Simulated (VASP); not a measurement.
Write the native input for VASP 6.6.1 that does the following.

```
Task                   : single point
Functional             : PBEsol
Dispersion             : D3(BJ)
Potentials or basis    : VASP PAW PBE potentials, release 64 (Si, C)
Cutoff                 : 600 eV
k mesh                 : 8 × 8 × 6
Occupations            : gaussian, width 0.05 eV
Spin                   : no spin polarisation
Dipole correction      : no
Further INCAR settings : ALGO = Normal; EDIFF = 1e-06; NBANDS = 16
```

The structure of SiC lies in POSCAR:

```
SiC
1.0
    3.0382842633      0.0000000000      0.0000000000
   -1.5191421317      2.6312313560      0.0000000000
    0.0000000000      0.0000000000      4.9838253647
Si C
2 2
Direct
    0.3333333333      0.6666666667      0.0045681851
    0.6666666667      0.3333333333      0.5045681851
    0.3333333333      0.6666666667      0.3804318149
    0.6666666667      0.3333333333      0.8804318149
```

These files were run (other wordings do the same):

INCAR

```
SYSTEM = SiC
PREC = Accurate ; ENCUT = 600
EDIFF = 1E-6 ; ISMEAR = 0
SIGMA = 0.05 ; LREAL = .FALSE.
LASPH = .TRUE. ; NELM = 120
ALGO = Normal ; ISIF = 2
LWAVE = .FALSE. ; LCHARG = .TRUE.
GGA = PS ; IVDW = 12
LELF = .TRUE. ; LVHAR = .TRUE.
NBANDS = 16 ; GGA_COMPAT = .FALSE.
```

KPOINTS

```
Automatic mesh
0
G
  8 8 6
  0 0 0
```

Potentials or basis: VASP PAW PBE potentials, release 64 (Si, C).

The run is started by

```console
$ cat potpaw_PBE.64/Si/POTCAR potpaw_PBE.64/C/POTCAR > POTCAR
$ mpirun -np 1 vasp_std > vasp.out
```

It gave:

```yaml
Pressure: 5.1 GPa
Largest_force: 0.006 eV/Å
Band_gap_on_the_k_mesh: 2.32 eV (least direct gap 3.92 eV)
Dispersion_energy_per_atom: -0.251 eV
```

Caveat: the cell stands under pressure; the PAW data sets were made with another functional, which shifts forces and pressure a little.

Run time: 18 s on 1 thread of Intel(R) Xeon(R) Platinum 8259CL CPU @ 2.50GHz (Skylake/Cascade Lake), with other jobs on the host, peak memory 0.18 GiB.
